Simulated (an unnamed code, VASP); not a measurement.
Given: the input of a run of VASP 6.6.1 on MgO.

POSCAR

```
MgO
1.0
    2.9574785625      0.0000000000      0.0000000000
   -1.4787392813      2.5612515663      0.0000000000
    0.0000000000      0.0000000000      2.6974267424
Mg O
1 1
Direct
    0.0000000000      0.0000000000      0.0000000000
    0.3333333333      0.6666666667      0.5000000000
```

Contents of INCAR.step1:

```
SYSTEM = MgO
PREC     = Accurate       ! precision mode
ENCUT    = 520            ! plane-wave cutoff, eV
EDIFF    = 1E-5           ! SCF threshold, eV
ISMEAR   = -1             ! smearing method
SIGMA    = 0.05           ! smearing width, eV
LREAL    = .FALSE.        ! projectors in reciprocal space
LASPH    = .TRUE.         ! aspherical terms in the spheres
NELM     = 60             ! most SCF steps
ALGO     = Normal         ! electronic algorithm
ISIF     = 2              ! what is computed and relaxed
LWAVE    = .TRUE.         ! write WAVECAR
LCHARG   = .FALSE.        ! write CHGCAR
NBANDS   = 11             ! bands
GGA      = PE             ! functional
```

The input INCAR.step2:

```
SYSTEM = MgO
PREC     = Accurate       ! precision mode
ENCUT    = 520            ! plane-wave cutoff, eV
EDIFF    = 1E-7           ! SCF threshold, eV
ISMEAR   = -1             ! smearing method
SIGMA    = 0.05           ! smearing width, eV
LREAL    = .FALSE.        ! projectors in reciprocal space
LASPH    = .TRUE.         ! aspherical terms in the spheres
NELM     = 60             ! most SCF steps
ALGO     = Normal         ! electronic algorithm
ISIF     = 2              ! what is computed and relaxed
LWAVE    = .FALSE.        ! write WAVECAR
LCHARG   = .FALSE.        ! write CHGCAR
GGA      = PE             ! functional
LHFCALC  = .TRUE.         ! exact exchange
HFSCREEN = 0.2079         ! screening, 1/A
PRECFOCK = Normal       
NBANDS   = 11             ! bands
ISTART   = 1
```

The input KPOINTS:

```
regular mesh
0
G
  6 6 6
  0 0 0
```

Potentials or basis: VASP PAW PBE potentials, release 64 (Mg, O).

Command:

```console
$ cat potpaw_PBE.64/Mg/POTCAR potpaw_PBE.64/O/POTCAR > POTCAR
$ cp INCAR.step1 INCAR
$ mpirun -np 1 vasp_std > vasp.out
$ cp INCAR.step2 INCAR
$ mpirun -np 1 vasp_std > vasp.out
```

Set up the same calculation for the unnamed code. Potentials there: unnamed-code PAW.

As run (the cutoff follows the program's own potentials):

Contents of input:

```
crystal:
  lattice:
    - [2.9574785625, 0.0, 0.0]
    - [-1.4787392813, 2.5612515663, 0.0]
    - [0.0, 0.0, 2.6974267424]
  atoms:
    - { symbol: Mg, position: [0.0, 0.0, 0.0] }
    - { symbol: O, position: [0.3333333333, 0.6666666667, 0.5] }
hamiltonian:
  xc: hse06
  pseudopotentials: { kind: paw }
kpoints:
  mp_grid: { grid: [6, 6, 6] }
scf:
  occupations: { method: fermi_dirac, width: 0.05 }
output:
  forces: true
  stress: true
  eigenvalues: true
```

Both were run:

|  | VASP | unnamed code | unnamed code less VASP |
| --- | --- | --- | --- |
| gap on the k mesh at the Fermi level (eV) | 4.39 | 4.43 | +0.046 |
| least direct gap on the mesh (eV) | 4.81 | 4.85 | +0.041 |
| pressure (GPa) | -8.5 | -8.2 | +0.34 |
| traceless stress, the component that is largest in VASP (GPa) | -1.38 | -1.33 | +0.050 |

The functional is the same, so the differences come from potentials, cutoffs and numerics. VASP's potentials hold 8 valence electrons a cell and the unnamed code's 16, so a difference there can come from the potentials and not from the codes.

Run times:

- unnamed code: 6.7 s of wall time on 1 NVIDIA H100 GPU, with 2 threads of an AMD EPYC 7R13 (Zen 3).

Each run was timed once on a shared host, so it is rough. A time includes anything else that the run computed. The unnamed code was a development build.
